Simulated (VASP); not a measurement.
# VN2 (I4/mcm) in VASP: further runs, part 2 of 3

VASP 6.6.1. The steps go on from the part before.

## (3) Single point, PBEsol

Contents of INCAR:

```
  ALGO = Normal
  EDIFF = 1E-7
  ENCUT = 520
  GGA = PS
  ISIF = 2
  ISMEAR = 1
  LASPH = True
  LCHARG = False
  LREAL = False
  LWAVE = False
  NBANDS = 32
  NELM = 100
  PREC = Accurate
  SIGMA = 0.01
```

Contents of KPOINTS:

```
k-points
0
Gamma
  12 12 12
```

Contents of POSCAR:

```
VN2
1.0
   -2.1507500000      2.1507500000      2.4913500000
    2.1507500000     -2.1507500000      2.4913500000
    2.1507500000      2.1507500000     -2.4913500000
V N
2 4
Direct
    0.2500000000      0.2500000000      0.0000000000
    0.7500000000      0.7500000000      0.0000000000
    0.1151000000      0.6151000000      0.7302000000
    0.6151000000      0.8849000000      0.5000000000
    0.8849000000      0.3849000000      0.2698000000
    0.3849000000      0.1151000000      0.5000000000
```

Potentials or basis: VASP PAW PBE potentials, release 64 (V_sv, N).

Started as:

```
cat potpaw_PBE.64/V_sv/POTCAR potpaw_PBE.64/N/POTCAR > POTCAR
mpirun -np 1 vasp_std > vasp.out
```

It took 8.2 min on 1 thread of Intel Xeon 8259CL, shared host; peak memory 0.28 GiB.

The run converged. Its results:

- Free energy: -56.9306 eV
- Pressure: -10.9 GPa
- Largest force: 0.385 eV/Å
- Band gap on the k mesh: zero (bands 23 and 24 overlap by 0.36 eV)

Forces on the atoms (eV/Å):
```
V    0.000  0.000  0.000
V    0.000  0.000  0.000
N   -0.272 -0.272  0.000
N    0.272 -0.272  0.000
N    0.272  0.272  0.000
N   -0.272  0.272  0.000
```

Stress tensor (GPa, compression positive):
```
-10.49   0.00   0.00
  0.00 -10.49   0.00
  0.00   0.00 -11.60
```

Levels at points of the mesh, in eV from the Fermi level:
```tsv
k point	band 21	band 22	band 23	band 24	band 25	band 26
(0.00, 0.00, 0.00)	-2.67	-2.67	-2.67	0.74	0.88	0.88
(0.50, 0.00, 0.00)	-3.22	-3.22	0.15	0.15	0.71	0.71
(0.50, 0.50, 0.00)	-2.81	-2.61	-1.41	-0.02	0.76	1.09
(0.50, 0.50, 0.50)	-2.18	-0.29	-0.17	-0.13	-0.11	0.01
```

Caveat: the cell stands under tension; the PAW data sets were made with another functional, which shifts forces and pressure a little; the run has no spin polarisation. With open d or f shells a metallic result of PBEsol can be an artefact of self-interaction; +U or a hybrid may open a gap.

## (4) Single point, PBEsol

Contents of INCAR:

```
PREC = Accurate ; ENCUT = 520
EDIFF = 1E-6 ; ISMEAR = 1
SIGMA = 0.3 ; LREAL = False
LASPH = True ; NELM = 60
ALGO = Normal ; ISIF = 2
LWAVE = False ; LCHARG = False
GGA = PS ; NBANDS = 32
```

Contents of KPOINTS:

```
Automatic mesh
0
Gamma
  12 12 12
```

POSCAR is that of step 3.

Potentials or basis: VASP PAW PBE potentials, release 64 (V_sv, N).

Started as:

```
cat potpaw_PBE.64/V_sv/POTCAR potpaw_PBE.64/N/POTCAR > POTCAR
mpirun -np 1 vasp_std > vasp.out
```

OUTCAR:

```text
PREC = Accurate
   ENCUT = 520
   EDIFF = 1E-6
   ISMEAR = 1
   LREAL = False
   LASPH = True
   NELM = 60
   ISIF = 2
   GGA = PS

 ion  position               nearest neighbor table
   1  0.250  0.250  0.000-   5 2.13   3 2.13   4 2.13   6 2.13   6 2.13   3 2.13   4 2.13   5 2.13
                             2 2.49   2 2.49
   2  0.750  0.750  0.000-   5 2.13   3 2.13   4 2.13   6 2.13   4 2.13   6 2.13   3 2.13   5 2.13
                             1 2.49   1 2.49
   3  0.115  0.615  0.730-   5 1.40   1 2.13   1 2.13   2 2.13   2 2.13
   4  0.615  0.885  0.500-   6 1.40   2 2.13   1 2.13   2 2.13   1 2.13
   5  0.885  0.385  0.270-   3 1.40   2 2.13   1 2.13   2 2.13   1 2.13
   6  0.385  0.115  0.500-   4 1.40   1 2.13   2 2.13   1 2.13   2 2.13

  LATTYP: Found a body centered tetragonal cell.
 ALAT       =     4.3015000000
 C/A-ratio  =     1.1583633616

  Lattice vectors:

 A1 = (  -2.1507500000,   2.1507500000,   2.4913500000)
 A2 = (   2.1507500000,  -2.1507500000,   2.4913500000)
 A3 = (   2.1507500000,   2.1507500000,  -2.4913500000)

Analysis of symmetry for initial positions (statically):
=====================================================================
 Subroutine PRICEL returns:
 Original cell was already a primitive cell.

 Routine SETGRP: Setting up the symmetry group for a
 body centered tetragonal supercell.

 Subroutine GETGRP returns: Found 16 space group operations
 (whereof  8 operations were pure point group operations)
 out of a pool of 16 trial point group operations.

The static configuration has the point symmetry C_4h.
 The point group associated with its full space group is D_4h.

Analysis of symmetry for dynamics (positions and initial velocities):
=====================================================================
 Subroutine PRICEL returns:
 Original cell was already a primitive cell.

 Routine SETGRP: Setting up the symmetry group for a
 body centered tetragonal supercell.

 Subroutine GETGRP returns: Found 16 space group operations
[... 135 lines left out ...]
  Thomas-Fermi vector in A             =   2.727335
   LORBIT       =      0    0 simple, 1 ext, 2 COOP (PROOUT), +10 PAW based schemes
   GGA     = PS    functional components
   LHFCALC =     F    Hartree Fock is set to
   AEXX    =    0.0000 exact exchange contribution
   IVDW    =     0    specifies the selected vdW correction
   LEPSILON=     F    determine dielectric tensor
   LRPA    =     F    only Hartree local field effects (RPA)
 non-spin polarized calculation
 Methfessel and Paxton  Order N= 1 SIGMA  =   0.30
  energy-cutoff  :      520.00
  volume of cell :       46.10
 maximum number of plane-waves:      1268
 NGX is ok and might be reduce to    30
   NGX = 15   NGY = 15   NGZ = 15

 number of electron      46.0000009 magnetization

 Free energy of the ion-electron system (eV)
  ---------------------------------------------------
  ext. energy  EPLUGINS =         0.00000000
  ---------------------------------------------------
  free energy    TOTEN  =       -56.92966332 eV

  energy without entropy =      -56.93615797  energy(sigma->0) =      -56.93182820

 E-fermi :  11.3503     XC(G=0): -13.8844

 val. band max:       11.3466575891   @ k =   0.5000   0.5000   0.4167
 cond. band min:      11.3546346461   @ k =   0.5000   0.5000   0.0000
 fundamental gap:      0.0079770570
 Fermi energy:        11.3503148951

 k-point     1 :       0.0000    0.0000    0.0000
  band No.  band energies     occupation
      1     -54.0072      2.00000
      2     -53.8420      2.00000
      3     -28.2168      2.00000
      4     -27.9704      2.00000
      5     -27.9704      2.00000
      6     -27.9597      2.00000
[... 829 lines left out ...]
     31      14.3566     -0.00000
     32      15.0402     -0.00000

 [... further k-points ...]

------------------------ aborting loop because EDIFF is reached ----------------------------------------

  FORCE on cell =-STRESS in cart. coord.  units (eV):
  Direction    XX          YY          ZZ          XY          YZ          ZX
  --------------------------------------------------------------------------------------
  -------------------------------------------------------------------------------------
  Total       -3.0562227     -3.0562227     -3.3252682      0.0000000     -0.0000000     -0.0000000
  in kB     -106.2235906   -106.2235906   -115.5746714      0.0000000     -0.0000000     -0.0000000
  external PRESSURE =    -109.3406175 kB  Pullay stress =       0.0000000 kB

 VOLUME and BASIS-vectors are now :
 -----------------------------------------------------------------------------
  energy-cutoff  :      520.00
  volume of cell :       46.10
      direct lattice vectors                 reciprocal lattice vectors
    -2.150750000  2.150750000  2.491350000     0.000000000  0.232477043  0.200694403
     2.150750000 -2.150750000  2.491350000     0.232477043  0.000000000  0.200694403
     2.150750000  2.150750000 -2.491350000     0.232477043  0.232477043  0.000000000

 POSITION                                       TOTAL-FORCE (eV/Angst)
 -----------------------------------------------------------------------------------
      0.00000      0.00000      1.24568        -0.000000     -0.000000      0.000000
      0.00000      0.00000      3.73703        -0.000000     -0.000000      0.000000
      2.64585      0.49510      0.00000        -0.262427     -0.262427     -0.000000
      1.65565      0.49510      2.49135         0.262427     -0.262427     -0.000000
     -0.49510      1.65565      2.49135         0.262427      0.262427      0.000000
      0.49510      1.65565      0.00000        -0.262427      0.262427      0.000000
 -----------------------------------------------------------------------------------
    total drift:                                0.000000      0.000000     -0.000000

  FREE ENERGIE OF THE ION-ELECTRON SYSTEM (eV)
  ---------------------------------------------------
  free  energy   TOTEN  =       -56.9296633173 eV

  energy  without entropy=      -56.9361579658  energy(sigma->0) =      -56.93182820
```

OSZICAR:

```text
N       E                     dE             d eps       ncg     rms          rms(c)
DAV:   1     0.570938974598E+03    0.57094E+03   -0.26342E+04 10464   0.163E+03
DAV:   2    -0.256574459142E+02   -0.59660E+03   -0.55498E+03 11544   0.513E+02
DAV:   3    -0.679260608196E+02   -0.42269E+02   -0.41145E+02 11616   0.143E+02
DAV:   4    -0.688900724983E+02   -0.96401E+00   -0.95574E+00 13552   0.202E+01
DAV:   5    -0.689055427393E+02   -0.15470E-01   -0.15450E-01 11784   0.236E+00    0.428E+01
DAV:   6    -0.639097104320E+02    0.49958E+01   -0.79878E+01 12776   0.762E+01    0.261E+01
DAV:   7    -0.580018887673E+02    0.59078E+01   -0.35923E+01 11720   0.636E+01    0.177E+01
DAV:   8    -0.569289596873E+02    0.10729E+01   -0.37852E+00 10864   0.182E+01    0.300E+00
DAV:   9    -0.569365563028E+02   -0.75966E-02   -0.21894E-01 13024   0.326E+00    0.101E+00
DAV:  10    -0.569300351534E+02    0.65211E-02   -0.20547E-02 10696   0.144E+00    0.337E-01
DAV:  11    -0.569298534114E+02    0.18174E-03   -0.13126E-03 12744   0.270E-01    0.198E-01
DAV:  12    -0.569297269778E+02    0.12643E-03   -0.92970E-04 11432   0.321E-01    0.886E-02
DAV:  13    -0.569296648617E+02    0.62116E-04   -0.13944E-04 10824   0.139E-01    0.106E-02
DAV:  14    -0.569296637050E+02    0.11566E-05   -0.13807E-05 10256   0.270E-02    0.617E-03
DAV:  15    -0.569296633173E+02    0.38774E-06   -0.14477E-06  5432   0.102E-02
   1 F= -.56929663E+02 E0= -.56931828E+02  d E =0.649465E-02
```

Run time: 6.9 min. Hardware: 1 thread of Intel Xeon 8259CL, shared host; peak memory 0.28 GiB.

What came out:

```yaml
Free_energy: -56.9297 eV
Pressure: -10.9 GPa
Largest_force: 0.371 eV/Å
Band_gap_on_the_k_mesh: zero (bands 23 and 24 overlap by 0.36 eV)
```

Forces in eV/Å, atoms in the order of the input:
```
V    0.000  0.000  0.000
V    0.000  0.000  0.000
N   -0.262 -0.262  0.000
N    0.262 -0.262  0.000
N    0.262  0.262  0.000
N   -0.262  0.262  0.000
```

Levels at points of the mesh, in eV from the Fermi level:
| k point | band 19 | band 20 | band 21 | band 22 | band 23 | band 24 | band 25 | band 26 | band 27 | band 28 |
| --- | --- | --- | --- | --- | --- | --- | --- | --- | --- | --- |
| (0.00, 0.00, 0.00) | -3.36 | -2.93 | -2.65 | -2.65 | -2.65 | 0.76 | 0.90 | 0.90 | 1.35 | 1.96 |
| (0.50, 0.00, 0.00) | -3.40 | -3.40 | -3.20 | -3.20 | 0.18 | 0.18 | 0.74 | 0.74 | 1.06 | 1.06 |
| (0.50, 0.50, 0.00) | -4.94 | -4.62 | -2.79 | -2.59 | -1.39 | 0.00 | 0.78 | 1.11 | 1.87 | 2.19 |
| (0.50, 0.50, 0.50) | -4.70 | -2.15 | -2.15 | -0.27 | -0.15 | -0.11 | -0.08 | 0.03 | 1.94 | 1.94 |

Caveat: the cell stands under tension; the PAW data sets were made with another functional, which shifts forces and pressure a little; the run has no spin polarisation. With open d or f shells a metallic result of PBEsol can be an artefact of self-interaction; +U or a hybrid may open a gap.

(Part 2 of 3 ends here.)
